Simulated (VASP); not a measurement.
Th, 1 atom in the cell. The structure is cubic, space group Im-3m (No. 229). The conventional cell has a = 4.110 Å, b = 4.110 Å, c = 4.110 Å, α = 90.00°, β = 90.00°, γ = 90.00°. Th (site symmetry m-3m) has 14 Th at 3.56 to 4.11 Å within 4.7 Å. This isn't the form of Th at room conditions, which is fcc.

| Quantity | Value |
| --- | --- |
| Program | VASP 6.6.1 |
| Task | single point |
| Functional | LDA |
| Potentials or basis | VASP PAW LDA potentials, release 64 (Th) |
| Cutoff | 500 eV |
| k mesh | 8 × 8 × 8 |
| Occupations | methfessel-paxton, width 0.01 eV |
| Spin | no spin polarisation |
| Dipole correction | no |
| Further INCAR settings | ALGO = Normal; EDIFF = 1e-06; NBANDS = 12 |

Potentials or basis: VASP PAW LDA potentials, release 64 (Th).

Run with:

```sh
$ cat potpaw_LDA.64/Th/POTCAR > POTCAR
$ mpirun -np 1 vasp_std > vasp.out
```

Hardware: 1 thread of Intel Xeon 8259CL (shared host).

Estimate the wall time of this run.

It took 17 s on 1 thread of Intel Xeon 8259CL, on a shared host, peak memory 0.16 GiB. Counts: scf iterations 12, k points 29.
